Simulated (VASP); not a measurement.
# Sn3SeS2 (Cmcm) in VASP: single point with PBE

Aim: the single point of Sn3SeS2 with PBE.

All numbers are computed with VASP 6.6.1; they aren't measurements. Logs are shortened: lines on timing, memory, paths and dates and some standing lists are left out, and cuts for length are marked.

## (1) The cell of the first run

Symmetry: Cmcm, No. 63, orthorhombic system. Conventional cell: a = 4.174 Å, b = 11.926 Å, c = 12.551 Å, α = 90.00°, β = 90.00°, γ = 90.00°. Within 3.4 Å of Sn (site symmetry m) lie 3 S at 2.60 to 2.93 Å and 2 Se at 3.02 Å. Within 3.6 Å of Sn (site symmetry m2m) lie 1 Se at 2.74 Å and 4 S at 2.95 Å. Se (site symmetry m2m) has 5 Sn at 2.74 to 3.02 Å within 3.6 Å. Within 3.4 Å of S (site symmetry m) lie 5 Sn at 2.60 to 2.95 Å.

## (2) Single point, PBE

Contents of INCAR:

```
PREC = Accurate
ENCUT = 520
EDIFF = 1E-7
ISMEAR = 0
SIGMA = 0.2
LREAL = False
LASPH = True
NELM = 80
ALGO = Normal
ISIF = 2
LWAVE = False
LCHARG = False
GGA = PE
NBANDS = 72
```

Contents of KPOINTS:

```
regular mesh
0
Gamma
  6 6 2
```

Contents of POSCAR:

```
Sn3SeS2
1.0
   -4.1741658000      0.0000000000      0.0000000000
    2.0870829000     -5.9631288000      0.0000000000
    0.0000000000      0.0000000000     12.5507606000
Sn Se S
6 2 4
Direct
    0.3728690000      0.7457380000      0.5759090000
    0.3728690000      0.7457380000      0.9240910000
    0.3654410000      0.7308820000      0.2500000000
    0.6345590000      0.2691180000      0.7500000000
    0.6271310000      0.2542620000      0.0759090000
    0.6271310000      0.2542620000      0.4240910000
    0.1354960000      0.2709920000      0.2500000000
    0.8645040000      0.7290080000      0.7500000000
    0.1550750000      0.3101500000      0.5854710000
    0.1550750000      0.3101500000      0.9145290000
    0.8449250000      0.6898500000      0.0854710000
    0.8449250000      0.6898500000      0.4145290000
```

Potentials or basis: VASP PAW PBE potentials, release 64 (Sn_d, Se, S).

The run is started by

```bash
$ cat potpaw_PBE.64/Sn_d/POTCAR potpaw_PBE.64/Se/POTCAR potpaw_PBE.64/S/POTCAR > POTCAR
$ mpirun -np 1 vasp_std > vasp.out
```

OUTCAR:

```text
PREC = Accurate
   ENCUT = 520
   EDIFF = 1E-7
   ISMEAR = 0
   LREAL = False
   LASPH = True
   NELM = 80
   ISIF = 2
   GGA = PE

 ion  position               nearest neighbor table
   1  0.373  0.746  0.576-   9 2.60  12 2.93  12 2.93   8 3.02   8 3.02   6 3.58
   2  0.373  0.746  0.924-  10 2.60  11 2.93  11 2.93   8 3.02   8 3.02   5 3.58
   3  0.365  0.731  0.250-   7 2.74  11 2.95  12 2.95  11 2.95  12 2.95
   4  0.635  0.269  0.750-   8 2.74  10 2.95   9 2.95   9 2.95  10 2.95
   5  0.627  0.254  0.076-  11 2.60  10 2.93  10 2.93   7 3.02   7 3.02   2 3.58
   6  0.627  0.254  0.424-  12 2.60   9 2.93   9 2.93   7 3.02   7 3.02   1 3.58
   7  0.135  0.271  0.250-   3 2.74   5 3.02   6 3.02   5 3.02   6 3.02
   8  0.865  0.729  0.750-   4 2.74   2 3.02   1 3.02   2 3.02   1 3.02
   9  0.155  0.310  0.585-   1 2.60   6 2.93   6 2.93   4 2.95   4 2.95
  10  0.155  0.310  0.915-   2 2.60   5 2.93   5 2.93   4 2.95   4 2.95
  11  0.845  0.690  0.085-   5 2.60   2 2.93   2 2.93   3 2.95   3 2.95
  12  0.845  0.690  0.415-   6 2.60   1 2.93   1 2.93   3 2.95   3 2.95

  LATTYP: Found a base centered orthorhombic cell.
 ALAT       =     4.1741658000
 B/A-ratio  =     2.8571595311
 C/A-ratio  =     3.0067709816

  Lattice vectors:

 A1 = (  -2.0870829000,   5.9631288000,   0.0000000000)
 A2 = (  -2.0870829000,  -5.9631288000,   0.0000000000)
 A3 = (   0.0000000000,   0.0000000000,  12.5507606000)

Analysis of symmetry for initial positions (statically):
=====================================================================
 Subroutine PRICEL returns:
 Original cell was already a primitive cell.

 Routine SETGRP: Setting up the symmetry group for a
 base centered orthorhombic supercell.

 Subroutine GETGRP returns: Found  8 space group operations
 (whereof  4 operations were pure point group operations)
 out of a pool of  8 trial point group operations.

The static configuration has the point symmetry C_2h.
 The point group associated with its full space group is D_2h.

Analysis of symmetry for dynamics (positions and initial velocities):
=====================================================================
 Subroutine PRICEL returns:
 Original cell was already a primitive cell.

 Routine SETGRP: Setting up the symmetry group for a
 base centered orthorhombic supercell.

 Subroutine GETGRP returns: Found  8 space group operations
 (whereof  4 operations were pure point group operations)
 out of a pool of  8 trial point group operations.

The dynamic configuration has the point symmetry C_2h.
 The point group associated with its full space group is D_2h.

 Subroutine INISYM returns: Found  8 space group operations
 (whereof  4 operations are pure point group operations),
 and found     1 'primitive' translations

----------------------------------------------------------------------------------------

                                     Primitive cell

  volume of cell :     312.4021

  direct lattice vectors                    reciprocal lattice vectors
    -4.174165800  0.000000000  0.000000000    -0.239568826 -0.083848600  0.000000000
     2.087082900 -5.963128800  0.000000000     0.000000000 -0.167697199  0.000000000
     0.000000000  0.000000000 12.550760600     0.000000000  0.000000000  0.079676446

  length of vectors
     4.174165800  6.317817670 12.550760600     0.253818459  0.167697199  0.079676446

  position of ions in fractional coordinates (direct lattice)
     0.372869000  0.745738000  0.575909000
     0.372869000  0.745738000  0.924091000
     0.365441000  0.730882000  0.250000000
     0.634559000  0.269118000  0.750000000
     0.627131000  0.254262000  0.075909000
     0.627131000  0.254262000  0.424091000
     0.135496000  0.270992000  0.250000000
     0.864504000  0.729008000  0.750000000
     0.155075000  0.310150000  0.585471000
     0.155075000  0.310150000  0.914529000
     0.844925000  0.689850000  0.085471000
     0.844925000  0.689850000  0.414529000

  ion indices of the primitive-cell ions
   primitive index   ion index
                 1           1
                 2           2
                 3           3
                 4           4
                 5           5
                 6           6
                 7           7
                 8           8
                 9           9
                10          10
                11          11
                12          12

----------------------------------------------------------------------------------------

 KPOINTS: regular mesh

Automatic generation of k-mesh.
 Grid dimensions read from file:
 generate k-points for:    6    6    2

 Generating k-lattice:

  Cartesian coordinates                     Fractional coordinates (reciprocal lattice)
    -0.039928138 -0.013974767  0.000000000     0.166666667  0.000000000  0.000000000
     0.000000000 -0.027949533  0.000000000     0.000000000  0.166666667  0.000000000
     0.000000000  0.000000000  0.039838223     0.000000000  0.000000000  0.500000000

  Length of vectors
     0.042303076  0.027949533  0.039838223

  Shift w.r.t. Gamma in fractional coordinates (k-lattice)
     0.000000000  0.000000000  0.000000000

 Subroutine IBZKPT returns following result:
 ===========================================

 Found     26 irreducible k-points:

 Following reciprocal coordinates:
            Coordinates               Weight
  0.000000  0.000000  0.000000      1.000000
  0.166667  0.000000  0.000000      4.000000
  0.333333  0.000000  0.000000      4.000000
  0.500000  0.000000  0.000000      2.000000
  0.000000  0.166667  0.000000      2.000000
  0.166667  0.166667  0.000000      4.000000
[... 16 lines left out ...]
  0.000000  0.333333  0.500000      2.000000
  0.166667  0.333333  0.500000      4.000000
 [... further k-points ...]
   k-points           NKPTS =     26   k-points in BZ     NKDIM =     26   number of bands    NBANDS=     72
   number of dos      NEDOS =    301   number of ions     NIONS =     12
   total plane-waves  NPLWV = 147456
   dimension x,y,z NGX =    32 NGY =   48 NGZ =   96
   dimension x,y,z NGXF=    64 NGYF=   96 NGZF=  192
   ions per type =               6   2   4
   NGX,Y,Z   is equivalent  to a cutoff of  12.74, 12.63, 12.72 a.u.
   NGXF,Y,Z  is equivalent  to a cutoff of  25.49, 25.26, 25.43 a.u.
 SYSTEM =  unknown system
   PREC   = accura    normal or accurate (medium, high low for compatibility)
   ISTART =      0    job   : 0-new  1-cont  2-samecut
   ICHARG =      2    charge: 1-file 2-atom 10-const
   ISPIN  =      1    spin polarized calculation?
   LNONCOLLINEAR =      F non collinear calculations
   LSORBIT =      F    spin-orbit coupling
   LASPH  =      T    aspherical Exc in radial PAW
   ENCUT  =  520.0 eV  38.22 Ry    6.18 a.u.   7.76 11.75 23.34*2*pi/ulx,y,z
   NELM   =     80;   NELMIN=  2; NELMDL= -5     # of ELM steps
   EDIFF  = 0.1E-06   stopping-criterion for ELM
   LREAL  =      F    real-space projection
   EDIFFG = 0.1E-05   stopping-criterion for IOM
   NSW    =      0    number of steps for IOM
   IBRION =     -1    ionic relax: 0-MD 1-quasi-New 2-CG
   NFREE  =      0    steps in history (QN), initial steepest desc. (CG)
   ISIF   =      2    stress and relaxation
   ISYM   =      2    0-nonsym 1-usesym 2-fastsym
   POTIM  = 0.5000    time-step for ionic-motion
   TEBEG  =    0.0;   TEEND  =   0.0 temperature during run
   PSTRESS=    0.0 pullay stress
   NELECT =     120.0000    total number of electrons
   NUPDOWN=      -1.0000    fix difference up-down
   EMIN   =  10.00;   EMAX   =-10.00  energy-range for DOS
   EFERMI =   0.00;   METHOD = LEGACY
   ISMEAR =     0;   SIGMA  =   0.20  broadening in eV -4-tet -1-fermi 0-gaus
   EFERMI_NEDOS =   21; number of points for ismear=-14 and -15
   IALGO  =     38    algorithm
   IMIX   =      4    mixing-type and parameters
     AMIX     =   0.40;   BMIX     =  1.00
     AMIX_MAG =   1.60;   BMIX_MAG =  1.00
  volume/ion in A,a.u.               =      26.03       175.68
  Fermi-wavevector in a.u.,A,eV,Ry     =   1.190047  2.248862 19.268716  1.416211
  Thomas-Fermi vector in A             =   2.326140
   LORBIT       =      0    0 simple, 1 ext, 2 COOP (PROOUT), +10 PAW based schemes
   GGA     = PE    functional components
   LHFCALC =     F    Hartree Fock is set to
   AEXX    =    0.0000 exact exchange contribution
   IVDW    =     0    specifies the selected vdW correction
   LEPSILON=     F    determine dielectric tensor
   LRPA    =     F    only Hartree local field effects (RPA)
 non-spin polarized calculation
 Gauss-broadening in eV      SIGMA  =   0.20
  energy-cutoff  :      520.00
  volume of cell :      312.40
 maximum number of plane-waves:      8440
   NGX = 15   NGY = 23   NGZ = 47

 number of electron     120.0000010 magnetization

 Free energy of the ion-electron system (eV)
  ---------------------------------------------------
  ext. energy  EPLUGINS =         0.00000000
  ---------------------------------------------------
  free energy    TOTEN  =       -51.69211611 eV

  energy without entropy =      -51.68915609  energy(sigma->0) =      -51.69063610

 E-fermi :   5.8723     XC(G=0):  -9.6086

 val. band max:        5.7554232517   @ k =   0.0000   0.5000   0.0000
 cond. band min:       5.9822681407   @ k =   0.0000   0.5000   0.0000
 fundamental gap:      0.2268448890
 Fermi energy:         5.8723007281

 k-point     1 :       0.0000    0.0000    0.0000
  band No.  band energies     occupation
      1     -15.8500      2.00000
      2     -15.8491      2.00000
      3     -15.8410      2.00000
      4     -15.8408      2.00000
      5     -15.8138      2.00000
      6     -15.8071      2.00000
[... 64 lines left out ...]
     71       9.6498      0.00000
     72      10.1970      0.00000
[... 1723 lines left out ...]
     71       9.2437      0.00000
     72       9.2437      0.00000

 [... further k-points ...]

------------------------ aborting loop because EDIFF is reached ----------------------------------------

  FORCE on cell =-STRESS in cart. coord.  units (eV):
  Direction    XX          YY          ZZ          XY          YZ          ZX
  --------------------------------------------------------------------------------------
  -------------------------------------------------------------------------------------
  Total       -0.1762070      0.1409927     -0.1649794      0.0000000     -0.0000000      0.0000000
  in kB       -0.9036905      0.7230916     -0.8461090      0.0000000     -0.0000000      0.0000000
  external PRESSURE =      -0.3422360 kB  Pullay stress =       0.0000000 kB

 VOLUME and BASIS-vectors are now :
 -----------------------------------------------------------------------------
  energy-cutoff  :      520.00
  volume of cell :      312.40
      direct lattice vectors                 reciprocal lattice vectors
    -4.174165800  0.000000000  0.000000000    -0.239568826 -0.083848600  0.000000000
     2.087082900 -5.963128800  0.000000000     0.000000000 -0.167697199  0.000000000
     0.000000000  0.000000000 12.550760600     0.000000000  0.000000000  0.079676446

 POSITION                                       TOTAL-FORCE (eV/Angst)
 -----------------------------------------------------------------------------------
      0.00000     -4.44693      7.22810        -0.000000      0.011068     -0.006056
      0.00000     -4.44693     11.59804        -0.000000      0.011068      0.006056
      0.00000     -4.35834      3.13769         0.000000     -0.014935      0.000000
     -2.08708     -1.60479      9.41307         0.000000      0.014935      0.000000
     -2.08708     -1.51620      0.95272         0.000000     -0.011068     -0.006056
     -2.08708     -1.51620      5.32266         0.000000     -0.011068      0.006056
     -0.00000     -1.61596      3.13769         0.000000      0.029631      0.000000
     -2.08708     -4.34717      9.41307         0.000000     -0.029631      0.000000
      0.00000     -1.84946      7.34811         0.000000      0.010871      0.000386
      0.00000     -1.84946     11.47803         0.000000      0.010871     -0.000386
     -2.08708     -4.11366      1.07273        -0.000000     -0.010871      0.000386
     -2.08708     -4.11366      5.20265        -0.000000     -0.010871     -0.000386
 -----------------------------------------------------------------------------------
    total drift:                                0.000000     -0.000000      0.000000

  FREE ENERGIE OF THE ION-ELECTRON SYSTEM (eV)
  ---------------------------------------------------
  free  energy   TOTEN  =       -51.6921161125 eV

  energy  without entropy=      -51.6891560868  energy(sigma->0) =      -51.69063610
```

Run time: 8.1 min. Hardware: 1 thread of Intel Xeon Platinum 8559C (Emerald Rapids), shared host; peak memory 0.67 GiB.

What came out:

```
Free energy            : -51.6921 eV
Pressure               : 0.0 GPa
Largest force          : 0.030 eV/Å
Band gap on the k mesh : 0.23 eV
```

Forces in eV/Å, atoms in the order of the input:
```
Sn   0.000  0.011 -0.006
Sn   0.000  0.011  0.006
Sn   0.000 -0.015  0.000
Sn   0.000  0.015  0.000
Sn   0.000 -0.011 -0.006
Sn   0.000 -0.011  0.006
Se   0.000  0.030  0.000
Se   0.000 -0.030  0.000
S    0.000  0.011  0.000
S    0.000  0.011  0.000
S    0.000 -0.011  0.000
S    0.000 -0.011  0.000
```

Stress tensor (GPa, compression positive):
```
-0.09  0.00  0.00
 0.00  0.07  0.00
 0.00  0.00 -0.08
```

Caveat: semilocal functionals underestimate gaps, and a narrow one can read as zero; spin-orbit coupling is left out, which moves the levels of the heavy elements.
